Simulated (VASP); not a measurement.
# TaGaS2N (an interface model) in VASP: single point with PBE+D3(BJ)

Aim: the single point of TaGaS2N (an interface model) with PBE+D3(BJ).

Everything below comes from runs of VASP 6.6.1. Logs are shortened: lines on timing, memory, paths and dates and some standing lists are left out, and cuts for length are marked.

**1. The cell of the first run**

The cell holds layers of an interface, 5 atoms: a = 3.312 Å, b = 3.312 Å, c = 21.320 Å, α = 90.00°, β = 90.00°, γ = 120.00°.

**2. Single point, PBE+D3(BJ)**

INCAR reads:

```
PREC = Accurate
ENCUT = 520
EDIFF = 1E-6
ISMEAR = 0
SIGMA = 0.04
LREAL = False
LASPH = True
NELM = 120
ALGO = Normal
ISIF = 2
LWAVE = False
LCHARG = False
LDIPOL = True
IDIPOL = 3
DIPOL = 0.5 0.5 0.514
GGA = PE
IVDW = 12
NBANDS = 28
GGA_COMPAT = False
NELMDL = -8
```

KPOINTS reads:

```
regular mesh
0
Gamma
  12 12 1
```

POSCAR reads:

```
TaGaS2N
1.0
    3.3117447945      0.0000000000      0.0000000000
   -1.6558723973      2.8680551229      0.0000000000
    0.0000000000      0.0000000000     21.3200000000
S Ta Ga N
2 1 1 1
Direct
    0.6666666667      0.3333333333      0.3558318689
    0.6666666667      0.3333333333      0.5028579448
    0.3333333333      0.6666666667      0.4294004757
    0.3333333333      0.6666666667      0.6405911379
    0.0000000000      0.0000000000      0.6426131318
```

Potentials or basis: VASP PAW PBE potentials, release 64 (S, Ta_pv, Ga_d, N).

On the command line:

```sh
> cat potpaw_PBE.64/S/POTCAR potpaw_PBE.64/Ta_pv/POTCAR potpaw_PBE.64/Ga_d/POTCAR potpaw_PBE.64/N/POTCAR > POTCAR
> mpirun -np 1 vasp_std > vasp.out
```

OUTCAR:

```text
PREC = Accurate
   ENCUT = 520
   EDIFF = 1E-6
   ISMEAR = 0
   LREAL = False
   LASPH = True
   NELM = 120
   ISIF = 2
   GGA = PE
   IVDW = 12
   NELMDL = -8
 IVDW          = 12

 ion  position               nearest neighbor table
   1  0.667  0.333  0.356-   3 2.47   3 2.47   3 2.47
   2  0.667  0.333  0.503-   3 2.47   3 2.47   3 2.47
   3  0.333  0.667  0.429-   2 2.47   2 2.47   2 2.47   1 2.47   1 2.47   1 2.47
   4  0.333  0.667  0.641-   5 1.91   5 1.91   5 1.91
   5  0.000  0.000  0.643-   4 1.91   4 1.91   4 1.91

  LATTYP: Found a hexagonal cell.
 ALAT       =     3.3117447945
 C/A-ratio  =     6.4376941229

  Lattice vectors:

 A1 = (   3.3117447945,   0.0000000000,   0.0000000000)
 A2 = (  -1.6558723973,   2.8680551229,   0.0000000000)
 A3 = (   0.0000000000,   0.0000000000,  21.3200000000)

Analysis of symmetry for initial positions (statically):
=====================================================================
 Subroutine PRICEL returns:
 Original cell was already a primitive cell.

 Routine SETGRP: Setting up the symmetry group for a
 hexagonal supercell.

 Subroutine GETGRP returns: Found  6 space group operations
 (whereof  6 operations were pure point group operations)
 out of a pool of 24 trial point group operations.

The static configuration has the point symmetry C_3v.

Analysis of symmetry for dynamics (positions and initial velocities):
=====================================================================
 Subroutine PRICEL returns:
 Original cell was already a primitive cell.

 Routine SETGRP: Setting up the symmetry group for a
 hexagonal supercell.

 Subroutine GETGRP returns: Found  6 space group operations
 (whereof  6 operations were pure point group operations)
 out of a pool of 24 trial point group operations.

The dynamic configuration has the point symmetry C_3v.

 Subroutine INISYM returns: Found  6 space group operations
 (whereof  6 operations are pure point group operations),
 and found     1 'primitive' translations

----------------------------------------------------------------------------------------

                                     Primitive cell

  volume of cell :     202.5030

  direct lattice vectors                    reciprocal lattice vectors
     3.311744795  0.000000000  0.000000000     0.301955634  0.174334167  0.000000000
    -1.655872397  2.868055123  0.000000000     0.000000000  0.348668333  0.000000000
     0.000000000  0.000000000 21.320000000     0.000000000  0.000000000  0.046904315

  length of vectors
     3.311744795  3.311744795 21.320000000     0.348668333  0.348668333  0.046904315

  position of ions in fractional coordinates (direct lattice)
     0.666666667  0.333333333  0.355831869
     0.666666667  0.333333333  0.502857945
     0.333333333  0.666666667  0.429400476
     0.333333333  0.666666667  0.640591138
     0.000000000  0.000000000  0.642613132

  ion indices of the primitive-cell ions
   primitive index   ion index
                 1           1
                 2           2
                 3           3
                 4           4
                 5           5

----------------------------------------------------------------------------------------

 KPOINTS: regular mesh

Automatic generation of k-mesh.
 Grid dimensions read from file:
 generate k-points for:   12   12    1

 Generating k-lattice:

  Cartesian coordinates                     Fractional coordinates (reciprocal lattice)
     0.025162970  0.014527847  0.000000000     0.083333333 -0.000000000  0.000000000
     0.000000000  0.029055694  0.000000000     0.000000000  0.083333333  0.000000000
     0.000000000  0.000000000  0.046904315     0.000000000  0.000000000  1.000000000

  Length of vectors
     0.029055694  0.029055694  0.046904315

  Shift w.r.t. Gamma in fractional coordinates (k-lattice)
     0.000000000  0.000000000  0.000000000

 Subroutine IBZKPT returns following result:
 ===========================================

 Found     19 irreducible k-points:

 Following reciprocal coordinates:
            Coordinates               Weight
  0.000000  0.000000  0.000000      1.000000
  0.083333 -0.000000  0.000000      6.000000
  0.166667  0.000000  0.000000      6.000000
  0.250000  0.000000  0.000000      6.000000
  0.333333 -0.000000  0.000000      6.000000
  0.416667 -0.000000  0.000000      6.000000
[... 11 lines left out ...]
  0.333333  0.250000  0.000000     12.000000
  0.333333  0.333333  0.000000      2.000000
   k-points           NKPTS =     19   k-points in BZ     NKDIM =     19   number of bands    NBANDS=     28
   number of dos      NEDOS =    301   number of ions     NIONS =      5
   total plane-waves  NPLWV = 125440
   dimension x,y,z NGX =    28 NGY =   28 NGZ =  160
   dimension x,y,z NGXF=    56 NGYF=   56 NGZF=  320
   ions per type =               2   1   1   1
   NGX,Y,Z   is equivalent  to a cutoff of  14.06, 14.06, 12.48 a.u.
   NGXF,Y,Z  is equivalent  to a cutoff of  28.11, 28.11, 24.95 a.u.
 SYSTEM =  unknown system
   PREC   = accura    normal or accurate (medium, high low for compatibility)
   ISTART =      0    job   : 0-new  1-cont  2-samecut
   ICHARG =      2    charge: 1-file 2-atom 10-const
   ISPIN  =      1    spin polarized calculation?
   LNONCOLLINEAR =      F non collinear calculations
   LSORBIT =      F    spin-orbit coupling
   LASPH  =      T    aspherical Exc in radial PAW
   ENCUT  =  520.0 eV  38.22 Ry    6.18 a.u.   6.16  6.16 39.64*2*pi/ulx,y,z
   NELM   =    120;   NELMIN=  2; NELMDL= -8     # of ELM steps
   EDIFF  = 0.1E-05   stopping-criterion for ELM
   LREAL  =      F    real-space projection
   EDIFFG = 0.1E-04   stopping-criterion for IOM
   NSW    =      0    number of steps for IOM
   IBRION =     -1    ionic relax: 0-MD 1-quasi-New 2-CG
   NFREE  =      0    steps in history (QN), initial steepest desc. (CG)
   ISIF   =      2    stress and relaxation
   ISYM   =      2    0-nonsym 1-usesym 2-fastsym
   POTIM  = 0.5000    time-step for ionic-motion
   TEBEG  =    0.0;   TEEND  =   0.0 temperature during run
   PSTRESS=    0.0 pullay stress
   NELECT =      41.0000    total number of electrons
   NUPDOWN=      -1.0000    fix difference up-down
   EMIN   =  10.00;   EMAX   =-10.00  energy-range for DOS
   EFERMI =   0.00;   METHOD = LEGACY
   ISMEAR =     0;   SIGMA  =   0.04  broadening in eV -4-tet -1-fermi 0-gaus
   EFERMI_NEDOS =   21; number of points for ismear=-14 and -15
   IALGO  =     38    algorithm
   IMIX   =      4    mixing-type and parameters
     AMIX     =   0.40;   BMIX     =  1.00
     AMIX_MAG =   1.60;   BMIX_MAG =  1.00
  volume/ion in A,a.u.               =      40.50       273.31
  Fermi-wavevector in a.u.,A,eV,Ry     =   0.961300  1.816594 12.573112  0.924098
  Thomas-Fermi vector in A             =   2.090660
   LORBIT       =      0    0 simple, 1 ext, 2 COOP (PROOUT), +10 PAW based schemes
   GGA     = PE    functional components
   LHFCALC =     F    Hartree Fock is set to
   AEXX    =    0.0000 exact exchange contribution
   IVDW    =    12    specifies the selected vdW correction
   LEPSILON=     F    determine dielectric tensor
   LRPA    =     F    only Hartree local field effects (RPA)
 non-spin polarized calculation
 Gauss-broadening in eV      SIGMA  =   0.04
  energy-cutoff  :      520.00
  volume of cell :      202.50
 maximum number of plane-waves:      5482
 NGX is ok and might be reduce to    28
   NGX = 13   NGY = 13   NGZ = 79

 dipolmoment           0.000000      0.000000      0.003517 electrons x Angstroem

 number of electron      40.9999999 magnetization

 dipolmoment           0.000000      0.000000     -0.030872 electrons x Angstroem

 Free energy of the ion-electron system (eV)
  ---------------------------------------------------
  ext. energy  EPLUGINS =         0.00000000
  ---------------------------------------------------
  free energy    TOTEN  =       -34.55860679 eV

  energy without entropy =      -34.55726483  energy(sigma->0) =      -34.55793581

 E-fermi :  -1.4341     XC(G=0):  -4.9712

 val. band max:       -1.4394808168   @ k =   0.2500   0.0000   0.0000
 cond. band min:      -1.3401162626   @ k =   0.3333   0.1667   0.0000
 fundamental gap:      0.0993645542
 Fermi energy:        -1.4340620104

 k-point     1 :       0.0000    0.0000    0.0000
  band No.  band energies     occupation
      1     -35.9235      2.00000
      2     -35.7953      2.00000
      3     -35.7953      2.00000
      4     -16.4988      2.00000
      5     -15.5432      2.00000
      6     -15.0311      2.00000
[... 20 lines left out ...]
     27       3.3645      0.00000
     28       3.5249      0.00000

 k-point     2 :       0.0833   -0.0000    0.0000
  band No.  band energies     occupation
      1     -35.9194      2.00000
      2     -35.8172      2.00000
      3     -35.8003      2.00000
      4     -16.4571      2.00000
      5     -15.4449      2.00000
      6     -15.0376      2.00000
[... 20 lines left out ...]
     27       3.6186      0.00000
     28       3.8282      0.00000

 k-point     3 :       0.1667    0.0000    0.0000
  band No.  band energies     occupation
      1     -35.9081      2.00000
      2     -35.8766      2.00000
      3     -35.8140      2.00000
      4     -16.3484      2.00000
      5     -15.1678      2.00000
      6     -15.0496      2.00000
[... 20 lines left out ...]
     27       3.9352      0.00000
     28       4.5140      0.00000

 k-point     4 :       0.2500    0.0000    0.0000
  band No.  band energies     occupation
      1     -35.9565      2.00000
      2     -35.8927      2.00000
      3     -35.8325      2.00000
      4     -16.2161      2.00000
      5     -15.0575      2.00000
      6     -14.9462      2.00000
[... 423 lines left out ...]
     27       4.4642      0.00000
     28       5.9131      0.00000

 k-point    18 :       0.3333    0.2500    0.0000
  band No.  band energies     occupation
      1     -36.0585      2.00000
      2     -35.9613      2.00000
      3     -35.8562      2.00000
      4     -15.9671      2.00000
      5     -15.0736      2.00000
      6     -14.9741      2.00000
[... 20 lines left out ...]
     27       4.7465      0.00000
     28       5.6701      0.00000

 k-point    19 :       0.3333    0.3333    0.0000
  band No.  band energies     occupation
      1     -36.0350      2.00000
      2     -35.9981      2.00000
      3     -35.8541      2.00000
      4     -15.9519      2.00000
      5     -15.0785      2.00000
      6     -14.9715      2.00000
[... 20 lines left out ...]
     27       5.0146      0.00000
     28       5.8349      0.00000

------------------------ aborting loop because EDIFF is reached ----------------------------------------

 vacuum level on the upper side and lower side of the slab       (xc-potential included)        -0.300         0.271

 Edisp (eV)   -1.30526

 E8    (eV) :    -0.5748

  FORCE on cell =-STRESS in cart. coord.  units (eV):
  Direction    XX          YY          ZZ          XY          YZ          ZX
  --------------------------------------------------------------------------------------
  -------------------------------------------------------------------------------------
  Total      -3.31496    -3.31496    -0.03438     0.00000     0.00000    -0.00000
  in kB     -26.22755   -26.22755    -0.27204     0.00000     0.00000    -0.00000
  external pressure =      -17.58 kB  Pullay stress =        0.00 kB

 VOLUME and BASIS-vectors are now :
 -----------------------------------------------------------------------------
  energy-cutoff  :      520.00
  volume of cell :      202.50
      direct lattice vectors                 reciprocal lattice vectors
     3.311744795  0.000000000  0.000000000     0.301955634  0.174334167  0.000000000
    -1.655872397  2.868055123  0.000000000     0.000000000  0.348668333  0.000000000
     0.000000000  0.000000000 21.320000000     0.000000000  0.000000000  0.046904315

 POSITION                                       TOTAL-FORCE (eV/Angst)
 -----------------------------------------------------------------------------------
      1.65587      0.95602      7.58634         0.000000     -0.000000     -0.003593
      1.65587      0.95602     10.72093         0.000000     -0.000000      0.004379
     -0.00000      1.91204      9.15482         0.000000     -0.000000     -0.000770
     -0.00000      1.91204     13.65740        -0.000000     -0.000000      0.004068
      0.00000      0.00000     13.70051        -0.000000      0.000000     -0.004084
 -----------------------------------------------------------------------------------
    total drift:                                0.000001     -0.000001      0.000157

  FREE ENERGIE OF THE ION-ELECTRON SYSTEM (eV)
  ---------------------------------------------------
  free  energy   TOTEN  =       -35.8638644252 eV

  energy  without entropy=      -35.8625224683  energy(sigma->0) =      -35.86319345

 vacuum level on the upper side and lower side of the slab         3.901         4.489
```

Run time: 5 min. Hardware: 1 thread of Intel Xeon (Emerald Rapids), shared host; peak memory 0.43 GiB.

Results:

```yaml
Free_energy: -35.8639 eV
Largest_force: 0.004 eV/Å
Band_gap_on_the_k_mesh: zero (an odd number of electrons rules out a gap without spin polarisation)
Dispersion_energy_per_atom: -0.261 eV
```

Forces on the atoms (eV/Å):
```
S    0.000  0.000 -0.004
S    0.000  0.000  0.004
Ta   0.000  0.000 -0.001
Ga   0.000  0.000  0.004
N    0.000  0.000 -0.004
```

Caveat: spin-orbit coupling is left out, which moves the levels of the heavy elements; an odd number of electrons without spin polarisation forces a metal; a magnetic or distorted state may lie lower.

The gap in the log of VASP goes by the Fermi energy; the results here count the filled bands.